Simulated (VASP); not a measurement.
# Ag (Im-3m) in VASP: single point with PBEsol

Aim: the single point of Ag with PBEsol.

Program: VASP 6.6.1. These are calculated values, not measurements. Logs are shortened: lines on timing, memory, paths and dates and some standing lists are left out, and cuts for length are marked.

**1. The cell of the first run**

Symmetry: Im-3m, No. 229, cubic system. Conventional cell: a = 3.226 Å, b = 3.226 Å, c = 3.226 Å, α = 90.00°, β = 90.00°, γ = 90.00°. Ag (site symmetry m-3m) has 14 Ag at 2.79 to 3.23 Å within 3.7 Å.

This isn't the form of Ag at room conditions, which is fcc.

**2. Single point, PBEsol**

Contents of INCAR:

```
SYSTEM = Ag
ALGO = Normal ; EDIFF = 1E-6
ENCUT = 500 ; GGA = PS
GGA_COMPAT = .FALSE. ; ISIF = 2
ISMEAR = -1 ; LASPH = .TRUE.
LCHARG = .FALSE. ; LREAL = .FALSE.
LWAVE = .FALSE. ; NBANDS = 12
NELM = 120 ; PREC = Accurate
SIGMA = 0.1
```

Contents of KPOINTS:

```
k-points
0
G
  20 20 20
  0 0 0
```

Contents of POSCAR:

```
Ag
1.0
    1.6127688016      1.6127688016      1.6127688016
   -1.6127688016      1.6127688016      1.6127688016
   -1.6127688016     -1.6127688016      1.6127688016
Ag
1
Direct
    0.0000000000      0.0000000000      0.0000000000
```

Potentials or basis: VASP PAW PBE potentials, release 64 (Ag).

Started as:

```
cat potpaw_PBE.64/Ag/POTCAR > POTCAR
mpirun -np 1 vasp_std > vasp.out
```

OUTCAR:

```text
SYSTEM = Ag
   EDIFF = 1E-6
   ENCUT = 500
   GGA = PS
   ISIF = 2
   ISMEAR = -1
   LASPH = .TRUE.
   LREAL = .FALSE.
   NELM = 120
   PREC = Accurate

 ion  position               nearest neighbor table
   1  0.000  0.000  0.000-

  LATTYP: Found a body centered cubic cell.
 ALAT       =     3.2255376032

  Lattice vectors:

 A1 = (   1.6127688016,  -1.6127688016,  -1.6127688016)
 A2 = (   1.6127688016,   1.6127688016,   1.6127688016)
 A3 = (  -1.6127688016,  -1.6127688016,   1.6127688016)

Analysis of symmetry for initial positions (statically):
=====================================================================
 Subroutine PRICEL returns:
 Original cell was already a primitive cell.

 Routine SETGRP: Setting up the symmetry group for a
 body centered cubic supercell.

 Subroutine GETGRP returns: Found 48 space group operations
 (whereof 48 operations were pure point group operations)
 out of a pool of 48 trial point group operations.

The static configuration has the point symmetry O_h .

Analysis of symmetry for dynamics (positions and initial velocities):
=====================================================================
 Subroutine PRICEL returns:
 Original cell was already a primitive cell.

 Routine SETGRP: Setting up the symmetry group for a
 body centered cubic supercell.

 Subroutine GETGRP returns: Found 48 space group operations
 (whereof 48 operations were pure point group operations)
 out of a pool of 48 trial point group operations.

The dynamic configuration has the point symmetry O_h .

 Subroutine INISYM returns: Found 48 space group operations
 (whereof 48 operations are pure point group operations),
 and found     1 'primitive' translations

----------------------------------------------------------------------------------------

                                     Primitive cell

  volume of cell :      16.7794

  direct lattice vectors                    reciprocal lattice vectors
     1.612768802  1.612768802  1.612768802     0.310025838  0.000000000  0.310025838
    -1.612768802  1.612768802  1.612768802    -0.310025838  0.310025838  0.000000000
    -1.612768802 -1.612768802  1.612768802     0.000000000 -0.310025838  0.310025838

  length of vectors
     2.793397505  2.793397505  2.793397505     0.438442745  0.438442745  0.438442745

  position of ions in fractional coordinates (direct lattice)
     0.000000000  0.000000000  0.000000000

  ion indices of the primitive-cell ions
   primitive index   ion index
                 1           1

----------------------------------------------------------------------------------------

 KPOINTS: k-points

Automatic generation of k-mesh.
 Grid dimensions read from file:
 generate k-points for:   20   20   20

 Generating k-lattice:

  Cartesian coordinates                     Fractional coordinates (reciprocal lattice)
     0.015501292  0.000000000  0.015501292     0.050000000  0.000000000  0.000000000
    -0.015501292  0.015501292  0.000000000     0.000000000  0.050000000  0.000000000
     0.000000000 -0.015501292  0.015501292     0.000000000  0.000000000  0.050000000

  Length of vectors
     0.021922137  0.021922137  0.021922137

  Shift w.r.t. Gamma in fractional coordinates (k-lattice)
     0.000000000  0.000000000  0.000000000

 Subroutine IBZKPT returns following result:
 ===========================================

 Found    256 irreducible k-points:

 Following reciprocal coordinates:
            Coordinates               Weight
  0.000000  0.000000  0.000000      1.000000
  0.050000  0.000000  0.000000     12.000000
  0.100000  0.000000  0.000000     12.000000
  0.150000  0.000000  0.000000     12.000000
  0.200000  0.000000  0.000000     12.000000
  0.250000  0.000000  0.000000     12.000000
[... 16 lines left out ...]
  0.300000  0.100000  0.000000     48.000000
  0.350000  0.100000  0.000000     48.000000
 [... further k-points ...]
   k-points           NKPTS =    256   k-points in BZ     NKDIM =    256   number of bands    NBANDS=     12
   number of dos      NEDOS =    301   number of ions     NIONS =      1
   total plane-waves  NPLWV =   8000
   dimension x,y,z NGX =    20 NGY =   20 NGZ =   20
   dimension x,y,z NGXF=    40 NGYF=   40 NGZF=   40
   ions per type =               1
   NGX,Y,Z   is equivalent  to a cutoff of  11.90, 11.90, 11.90 a.u.
   NGXF,Y,Z  is equivalent  to a cutoff of  23.81, 23.81, 23.81 a.u.
 SYSTEM =  Ag
   PREC   = accura    normal or accurate (medium, high low for compatibility)
   ISTART =      0    job   : 0-new  1-cont  2-samecut
   ICHARG =      2    charge: 1-file 2-atom 10-const
   ISPIN  =      1    spin polarized calculation?
   LNONCOLLINEAR =      F non collinear calculations
   LSORBIT =      F    spin-orbit coupling
   LASPH  =      T    aspherical Exc in radial PAW
   ENCUT  =  500.0 eV  36.75 Ry    6.06 a.u.   5.09  5.09  5.09*2*pi/ulx,y,z
   NELM   =    120;   NELMIN=  2; NELMDL= -5     # of ELM steps
   EDIFF  = 0.1E-05   stopping-criterion for ELM
   LREAL  =      F    real-space projection
[... 7 lines left out ...]
   TEBEG  =    0.0;   TEEND  =   0.0 temperature during run
   PSTRESS=    0.0 pullay stress
   NELECT =      11.0000    total number of electrons
   NUPDOWN=      -1.0000    fix difference up-down
   EMIN   =  10.00;   EMAX   =-10.00  energy-range for DOS
   EFERMI =   0.00;   METHOD = LEGACY
   ISMEAR =    -1;   SIGMA  =   0.10  broadening in eV -4-tet -1-fermi 0-gaus
   EFERMI_NEDOS =   21; number of points for ismear=-14 and -15
   IALGO  =     38    algorithm
   IMIX   =      4    mixing-type and parameters
     AMIX     =   0.40;   BMIX     =  1.00
     AMIX_MAG =   1.60;   BMIX_MAG =  1.00
  volume/ion in A,a.u.               =      16.78       113.23
  Fermi-wavevector in a.u.,A,eV,Ry     =   1.422155  2.687483 27.518123  2.022525
  Thomas-Fermi vector in A             =   2.542889
   LORBIT       =      0    0 simple, 1 ext, 2 COOP (PROOUT), +10 PAW based schemes
   GGA     = PS    functional components
   LHFCALC =     F    Hartree Fock is set to
   AEXX    =    0.0000 exact exchange contribution
   IVDW    =     0    specifies the selected vdW correction
   LEPSILON=     F    determine dielectric tensor
   LRPA    =     F    only Hartree local field effects (RPA)
 non-spin polarized calculation
  energy-cutoff  :      500.00
  volume of cell :       16.78
 maximum number of plane-waves:       438
   NGX = 11   NGY = 11   NGZ = 11

 number of electron      10.9999993 magnetization

 Free energy of the ion-electron system (eV)
  ---------------------------------------------------
  ext. energy  EPLUGINS =         0.00000000
  ---------------------------------------------------
  free energy    TOTEN  =        -3.27487293 eV

  energy without entropy =       -3.26268956  energy(sigma->0) =       -3.26878125

 E-fermi :   8.4625     XC(G=0): -12.5081

 val. band max:        8.4619404439   @ k =   0.1500   0.5000   0.0500
 cond. band min:       8.4894068848   @ k =   0.4000   0.3000   0.2000
 fundamental gap:      0.0274664409
 Fermi energy:         8.4624621284

 k-point     1 :       0.0000    0.0000    0.0000
  band No.  band energies     occupation
      1       0.5142      2.00000
      2       3.5063      2.00000
      3       3.5063      2.00000
      4       3.5063      2.00000
      5       4.8922      2.00000
      6       4.8922      2.00000
      7      26.4602      0.00000
      8      26.4602      0.00000
      9      26.4602      0.00000
     10      33.0065      0.00000
     11      33.0066      0.00000
     12      33.0387      0.00000

 k-point     2 :       0.0500    0.0000    0.0000
  band No.  band energies     occupation
      1       0.5984      2.00000
      2       3.4848      2.00000
      3       3.5094      2.00000
      4       3.5555      2.00000
      5       4.8680      2.00000
      6       4.8937      2.00000
      7      26.2731      0.00000
      8      26.4431      0.00000
      9      26.5238      0.00000
     10      31.6006      0.00000
     11      31.8619      0.00000
     12      32.4628      0.00000

 k-point     3 :       0.1000    0.0000    0.0000
  band No.  band energies     occupation
      1       0.8441      2.00000
      2       3.4229      2.00000
      3       3.5192      2.00000
      4       3.7003      2.00000
      5       4.8062      2.00000
      6       4.8985      2.00000
      7      25.6142      0.00000
      8      26.3057      0.00000
      9      26.7063      0.00000
     10      30.5904      0.00000
     11      30.5921      0.00000
     12      31.2244      0.00000
[... 286 lines left out ...]
 k-point    23 :       0.3000    0.1000    0.0000
  band No.  band energies     occupation
      1       2.2140      2.00000
      2       3.1294      2.00000
      3       3.6014      2.00000
      4       4.6103      2.00000
      5       4.8949      2.00000
      6       5.1252      2.00000
      7      20.7554      0.00000
      8      22.9948      0.00000
      9      25.5193      0.00000
     10      27.8391      0.00000
     11      31.0485      0.00000
     12      31.5676      0.00000

 k-point    24 :       0.3500    0.1000    0.0000
  band No.  band energies     occupation
      1       2.3234      2.00000
      2       3.0052      2.00000
      3       4.0101      2.00000
      4       4.6451      2.00000
      5       5.0137      2.00000
      6       5.6818      2.00000
      7      18.7345      0.00000
      8      22.2717      0.00000
      9      24.5427      0.00000
     10      28.1833      0.00000
     11      31.4512      0.00000
     12      31.7792      0.00000

 [... further k-points ...]
[... 5 lines left out ...]
  --------------------------------------------------------------------------------------
  -------------------------------------------------------------------------------------
  Total       -0.0214292     -0.0214292     -0.0214292      0.0000000     -0.0000000      0.0000000
  in kB       -2.0461619     -2.0461619     -2.0461619      0.0000000     -0.0000000      0.0000000
  external PRESSURE =      -2.0461619 kB  Pullay stress =       0.0000000 kB

 VOLUME and BASIS-vectors are now :
 -----------------------------------------------------------------------------
  energy-cutoff  :      500.00
  volume of cell :       16.78
      direct lattice vectors                 reciprocal lattice vectors
     1.612768802  1.612768802  1.612768802     0.310025838  0.000000000  0.310025838
    -1.612768802  1.612768802  1.612768802    -0.310025838  0.310025838  0.000000000
    -1.612768802 -1.612768802  1.612768802     0.000000000 -0.310025838  0.310025838

 POSITION                                       TOTAL-FORCE (eV/Angst)
 -----------------------------------------------------------------------------------
      0.00000      0.00000      0.00000         0.000000     -0.000000     -0.000000
 -----------------------------------------------------------------------------------
    total drift:                               -0.000000      0.000000      0.000000

  FREE ENERGIE OF THE ION-ELECTRON SYSTEM (eV)
  ---------------------------------------------------
  free  energy   TOTEN  =        -3.2748729328 eV

  energy  without entropy=       -3.2626895635  energy(sigma->0) =       -3.26878125
```

It took 34 s on 1 thread of Intel Xeon 8481C, shared host; peak memory 0.16 GiB.

Results:

| Quantity | Value |
| --- | --- |
| Free energy | -3.2749 eV |
| Pressure | -0.2 GPa |
| Band gap on the k mesh | zero (an odd number of electrons rules out a gap without spin polarisation) |

Caveat: the PAW data sets were made with another functional, which shifts forces and pressure a little.

The gap in the log of VASP goes by the Fermi energy; the results here count the filled bands.